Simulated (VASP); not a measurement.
# NiO (R-3m) in VASP: single point with PBE+U

Aim: the single point of NiO with PBE+U.

Everything below comes from runs of VASP 6.6.1. Logs are shortened: lines on timing, memory, paths and dates and some standing lists are left out, and cuts for length are marked.

## Step 1: The cell of the first run

Symmetry: R-3m, No. 166, trigonal system. Conventional cell: a = 2.924 Å, b = 2.924 Å, c = 7.235 Å, α = 90.00°, β = 90.00°, γ = 120.00°. Ni (site symmetry -3m) has 6 O at 2.07 Å within 2.7 Å. O (site symmetry -3m) has 6 Ni at 2.07 Å within 2.7 Å.

## Step 2: Single point, PBE+U, collinear spin, antiferromagnetic start

Input file INCAR:

```
PREC = Accurate ; ENCUT = 700
EDIFF = 1E-6 ; ISMEAR = 0
SIGMA = 0.01 ; LREAL = F
LASPH = T ; NELM = 200
ALGO = Normal ; ISIF = 2
LWAVE = F ; LCHARG = F
ISPIN = 2 ; MAGMOM = 1.7 -1.7 0 0
LORBIT = 11 ; LMAXMIX = 4
LDAU = T ; LDAUTYPE = 2
LDAUL = 2 -1 ; LDAUU = 5 0
LDAUJ = 0 0 ; LDAUPRINT = 1
GGA = PE ; NBANDS = 36
GGA_COMPAT = F
```

Input file KPOINTS:

```
Automatic mesh
0
Gamma
  8 8 8
```

Input file POSCAR:

```
NiO
1.0
    2.0954616700      2.0954616700      4.1630766700
    4.1630766700      2.0954616700      2.0954616700
    2.0954616700      4.1630766700      2.0954616700
Ni O
2 2
Direct
    0.0000000000      0.0000000000      0.0000000000
    0.5000000000      0.5000000000      0.5000000000
    0.2500000000      0.2500000000      0.2500000000
    0.7500000000      0.7500000000      0.7500000000
```

Potentials or basis: VASP PAW PBE potentials, release 64 (Ni_sv_GW, O).

The run is started by

```console
cat potpaw_PBE.64/Ni_sv_GW/POTCAR potpaw_PBE.64/O/POTCAR > POTCAR
mpirun -np 1 vasp_std > vasp.out
```

OUTCAR:

```text
PREC = Accurate
   ENCUT = 700
   EDIFF = 1E-6
   ISMEAR = 0
   LREAL = F
   LASPH = T
   NELM = 200
   ISIF = 2
   ISPIN = 2
   LORBIT = 11
   GGA = PE

 ion  position               nearest neighbor table
   1  0.000  0.000  0.000-   4 2.07   4 2.07   4 2.07   3 2.07   3 2.07   3 2.07
   2  0.500  0.500  0.500-   3 2.07   3 2.07   3 2.07   4 2.07   4 2.07   4 2.07
   3  0.250  0.250  0.250-   1 2.07   1 2.07   1 2.07   2 2.07   2 2.07   2 2.07
   4  0.750  0.750  0.750-   2 2.07   2 2.07   2 2.07   1 2.07   1 2.07   1 2.07

  LATTYP: Found a trigonal (rhomboedric) cell.
 ALAT       =     5.1101004473
 COS(alpha) =     0.8362880150

  Lattice vectors:

 A1 = (   2.0954616700,   2.0954616700,   4.1630766700)
 A2 = (   4.1630766700,   2.0954616700,   2.0954616700)
 A3 = (   2.0954616700,   4.1630766700,   2.0954616700)

Analysis of symmetry for initial positions (statically):
=====================================================================
 Subroutine PRICEL returns following result:

  LATTYP: Found a trigonal (rhomboedric) cell.
 ALAT       =     2.9437726711
 COS(alpha) =     0.5066776291
[... 12 lines left out ...]
 Subroutine GETGRP returns: Found 12 space group operations
 (whereof 12 operations were pure point group operations)
 out of a pool of 12 trial point group operations.

The static configuration has the point symmetry D_3d.

Analysis of symmetry for dynamics (positions and initial velocities):
=====================================================================
 Subroutine PRICEL returns following result:

  LATTYP: Found a trigonal (rhomboedric) cell.
 ALAT       =     2.9437726711
 COS(alpha) =     0.5066776291
[... 12 lines left out ...]
 Subroutine GETGRP returns: Found 12 space group operations
 (whereof 12 operations were pure point group operations)
 out of a pool of 12 trial point group operations.

The dynamic configuration has the point symmetry D_3d.

Analysis of structural, dynamic, and magnetic symmetry:
=====================================================================
 Subroutine PRICEL returns following result:

  LATTYP: Found a trigonal (rhomboedric) cell.
 ALAT       =     2.9437726711
 COS(alpha) =     0.5066776291
[... 12 lines left out ...]
 Subroutine GETGRP returns: Found 12 space group operations
 (whereof 12 operations were pure point group operations)
 out of a pool of 12 trial point group operations.

The overall configuration has the point symmetry D_3d.

 Subroutine INISYM returns: Found 12 space group operations
 (whereof 12 operations are pure point group operations),
 and found     2 'primitive' translations

----------------------------------------------------------------------------------------

                                     Primitive cell

  volume of cell :      17.8568

  direct lattice vectors                    reciprocal lattice vectors
    -0.013923335 -2.081538335 -2.081538335     0.242630599 -0.241018436 -0.241018436
    -2.081538335 -2.081538335 -0.013923335    -0.241018436 -0.241018436  0.242630599
    -2.081538335 -0.013923335 -2.081538335    -0.241018436  0.242630599 -0.241018436

  length of vectors
     2.943772671  2.943772671  2.943772671     0.418389030  0.418389030  0.418389030
[... 144 lines left out ...]
  0.0000  0.0022  0.0000 -0.0022  0.1290

 occupancies and eigenvectors

  o =  0.1290  v =  0.0000  0.0000  0.0000  0.0000  0.0000  0.0032 -0.0018 -0.9983 -0.0014  0.0581      0.0000  0.0000  0.0000  0.0000  0.0000  0.0000  0.0000  0.0000  0.0000  0.0000
  o =  0.1290  v =  0.0000  0.0000  0.0000  0.0000  0.0000  0.0002  0.0027 -0.0581 -0.0029 -0.9983      0.0000  0.0000  0.0000  0.0000  0.0000  0.0000  0.0000  0.0000  0.0000  0.0000
  o =  0.9273  v =  0.0000  0.0000  0.0000  0.0000  0.0000  0.1008 -0.7521  0.0005  0.6513 -0.0039      0.0000  0.0000  0.0000  0.0000  0.0000  0.0000  0.0000  0.0000  0.0000  0.0000
  o =  0.9273  v =  0.0000  0.0000  0.0000  0.0000  0.0000 -0.8102  0.3178 -0.0039  0.4924 -0.0005      0.0000  0.0000  0.0000  0.0000  0.0000  0.0000  0.0000  0.0000  0.0000  0.0000
  o =  0.9276  v =  0.0000  0.0000  0.0000  0.0000  0.0000  0.5774  0.5774  0.0000  0.5774 -0.0000      0.0000  0.0000  0.0000  0.0000  0.0000  0.0000  0.0000  0.0000  0.0000  0.0000
  o =  0.9356  v =  0.5010 -0.8088  0.0061  0.3078 -0.0079  0.0000  0.0000  0.0000  0.0000  0.0000      0.0000  0.0000  0.0000  0.0000  0.0000  0.0000  0.0000  0.0000  0.0000  0.0000
  o =  0.9356  v = -0.6447 -0.1115 -0.0079  0.7562 -0.0061  0.0000  0.0000  0.0000  0.0000  0.0000      0.0000  0.0000  0.0000  0.0000  0.0000  0.0000  0.0000  0.0000  0.0000  0.0000
  o =  0.9358  v = -0.5774 -0.5774  0.0000 -0.5774  0.0000  0.0000  0.0000  0.0000  0.0000  0.0000      0.0000  0.0000  0.0000  0.0000  0.0000  0.0000  0.0000  0.0000  0.0000  0.0000
  o =  0.9634  v =  0.0058 -0.0079 -0.7071  0.0021  0.7071  0.0000  0.0000  0.0000  0.0000  0.0000      0.0000  0.0000  0.0000  0.0000  0.0000  0.0000  0.0000  0.0000  0.0000  0.0000
  o =  0.9634  v = -0.0058 -0.0021  0.7071  0.0079  0.7071  0.0000  0.0000  0.0000  0.0000  0.0000      0.0000  0.0000  0.0000  0.0000  0.0000  0.0000  0.0000  0.0000  0.0000  0.0000

atom =   2  type =  1  l = 2

 onsite density matrix

spin component  1

  0.9274  0.0001  0.0025  0.0001  0.0000
  0.0001  0.9274 -0.0013  0.0001  0.0022
  0.0025 -0.0013  0.1290 -0.0013  0.0000
  0.0001  0.0001 -0.0013  0.9274 -0.0022
  0.0000  0.0022  0.0000 -0.0022  0.1290

spin component  2

  0.9356  0.0001 -0.0002  0.0001 -0.0000
  0.0001  0.9356  0.0001  0.0001 -0.0002
 -0.0002  0.0001  0.9634  0.0001  0.0000
  0.0001  0.0001  0.0001  0.9356  0.0002
 -0.0000 -0.0002  0.0000  0.0002  0.9634

 occupancies and eigenvectors

  o =  0.1290  v = -0.0027  0.0029  0.8357 -0.0002 -0.5491  0.0000  0.0000  0.0000  0.0000  0.0000      0.0000  0.0000  0.0000  0.0000  0.0000  0.0000  0.0000  0.0000  0.0000  0.0000
  o =  0.1290  v = -0.0018 -0.0014  0.5491  0.0032  0.8357  0.0000  0.0000  0.0000  0.0000  0.0000      0.0000  0.0000  0.0000  0.0000  0.0000  0.0000  0.0000  0.0000  0.0000  0.0000
  o =  0.9273  v =  0.2635  0.5376  0.0013 -0.8010  0.0037  0.0000  0.0000  0.0000  0.0000  0.0000      0.0000  0.0000  0.0000  0.0000  0.0000  0.0000  0.0000  0.0000  0.0000  0.0000
  o =  0.9273  v = -0.7728  0.6146 -0.0037  0.1583  0.0013  0.0000  0.0000  0.0000  0.0000  0.0000      0.0000  0.0000  0.0000  0.0000  0.0000  0.0000  0.0000  0.0000  0.0000  0.0000
  o =  0.9276  v =  0.5774  0.5774 -0.0000  0.5774  0.0000  0.0000  0.0000  0.0000  0.0000  0.0000      0.0000  0.0000  0.0000  0.0000  0.0000  0.0000  0.0000  0.0000  0.0000  0.0000
  o =  0.9356  v =  0.0000  0.0000  0.0000  0.0000  0.0000 -0.5269  0.8036 -0.0064 -0.2766  0.0076      0.0000  0.0000  0.0000  0.0000  0.0000  0.0000  0.0000  0.0000  0.0000  0.0000
  o =  0.9356  v =  0.0000  0.0000  0.0000  0.0000  0.0000 -0.6237 -0.1445 -0.0076  0.7682 -0.0064      0.0000  0.0000  0.0000  0.0000  0.0000  0.0000  0.0000  0.0000  0.0000  0.0000
  o =  0.9358  v =  0.0000  0.0000  0.0000  0.0000  0.0000 -0.5774 -0.5774 -0.0000 -0.5774  0.0000      0.0000  0.0000  0.0000  0.0000  0.0000  0.0000  0.0000  0.0000  0.0000  0.0000
  o =  0.9634  v =  0.0000  0.0000  0.0000  0.0000  0.0000 -0.0042  0.0082  0.5195 -0.0039 -0.8544      0.0000  0.0000  0.0000  0.0000  0.0000  0.0000  0.0000  0.0000  0.0000  0.0000
  o =  0.9634  v =  0.0000  0.0000  0.0000  0.0000  0.0000  0.0070  0.0002 -0.8544 -0.0072 -0.5195      0.0000  0.0000  0.0000  0.0000  0.0000  0.0000  0.0000  0.0000  0.0000  0.0000

 number of electron      48.0000012 magnetization      -0.0000000

 Free energy of the ion-electron system (eV)
  ---------------------------------------------------
  ext. energy  EPLUGINS =         0.00000000
  ---------------------------------------------------
  free energy    TOTEN  =       -21.34556289 eV

  energy without entropy =      -21.34556289  energy(sigma->0) =      -21.34556289

 E-fermi :   6.2544     XC(G=0): -13.1377

 val. band max:        5.9539566315   @ k =   0.5000   0.5000   0.5000
 cond. band min:       9.1515825545   @ k =   0.0000   0.0000   0.0000
 fundamental gap:      3.1976259230
 Fermi energy:         6.2543956906

 spin component 1

 k-point     1 :       0.0000    0.0000    0.0000
  band No.  band energies     occupation
      1     -97.3603      1.00000
      2     -95.1800      1.00000
      3     -57.7651      1.00000
      4     -57.7374      1.00000
      5     -57.7374      1.00000
      6     -55.6323      1.00000
[... 1865 lines left out ...]
     35      24.4693      0.00000
     36      29.5317      0.00000

 [... further k-points ...]

------------------------ aborting loop because EDIFF is reached ----------------------------------------

  FORCE on cell =-STRESS in cart. coord.  units (eV):
  Direction    XX          YY          ZZ          XY          YZ          ZX
  --------------------------------------------------------------------------------------
  -------------------------------------------------------------------------------------
  Total        2.5971616      2.5971616      2.5971616     -0.1607342     -0.1607342     -0.1607342
  in kB      116.5133640    116.5133640    116.5133640     -7.2108284     -7.2108284     -7.2108284
  external PRESSURE =     116.5133640 kB  Pullay stress =       0.0000000 kB

 VOLUME and BASIS-vectors are now :
 -----------------------------------------------------------------------------
  energy-cutoff  :      700.00
  volume of cell :       35.71
      direct lattice vectors                 reciprocal lattice vectors
     2.095461670  2.095461670  4.163076670    -0.121315300 -0.121315300  0.362333736
     4.163076670  2.095461670  2.095461670     0.362333736 -0.121315300 -0.121315300
     2.095461670  4.163076670  2.095461670    -0.121315300  0.362333736 -0.121315300

 POSITION                                       TOTAL-FORCE (eV/Angst)
 -----------------------------------------------------------------------------------
      0.00000      0.00000      0.00000         0.000000     -0.000000      0.000000
      4.17700      4.17700      4.17700        -0.000000     -0.000000     -0.000000
      2.08850      2.08850      2.08850         0.000000      0.000000     -0.000000
      6.26550      6.26550      6.26550         0.000000      0.000000      0.000000
 -----------------------------------------------------------------------------------
    total drift:                               -0.000000     -0.000000      0.000000

  FREE ENERGIE OF THE ION-ELECTRON SYSTEM (eV)
  ---------------------------------------------------
  free  energy   TOTEN  =       -21.3455628894 eV

  energy  without entropy=      -21.3455628894  energy(sigma->0) =      -21.34556289

 total charge

# of ion       s       p       d       f       tot
--------------------------------------------------
    1        2.160   6.233   7.747   0.010  16.150
    2        2.160   6.233   7.747   0.010  16.150
    3        1.548   3.493   0.000   0.000   5.040
    4        1.548   3.493   0.000   0.000   5.040
--------------------------------------------------
tot          7.415  19.451  15.494   0.021  42.381

 magnetization (x)

# of ion       s       p       d       f       tot
--------------------------------------------------
    1       -0.000  -0.003   1.691   0.001   1.689
    2        0.000   0.003  -1.691  -0.001  -1.689
    3        0.000   0.000   0.000   0.000   0.000
    4        0.000   0.000   0.000   0.000   0.000
--------------------------------------------------
tot          0.000   0.000   0.000   0.000   0.000
```

Run time: 15 min. Hardware: 1 thread of AMD EPYC 7R13 (Zen 3), shared host; peak memory 0.53 GiB.

What came out:

* Free energy: -21.3456 eV
* Pressure: 11.7 GPa
* Band gap on the k mesh: 3.20 eV
* Net moment: 0.00 μB per cell
* Site moments: Ni +1.69, -1.69; O +0.00 μB
* Valence electrons inside the program's atomic spheres: Ni 16.15; O 5.04

Eigenvalues of the final occupation matrices:
```csv
site,spin,trace,eigenvalues
site 1 d,1,4.73,0.94 0.94 0.94 0.96 0.96
site 1 d,2,3.04,0.13 0.13 0.93 0.93 0.93
site 2 d,1,3.04,0.13 0.13 0.93 0.93 0.93
site 2 d,2,4.73,0.94 0.94 0.94 0.96 0.96
```

Caveat: the cell stands under pressure. The state reached can hang on the start; a lower one may exist.
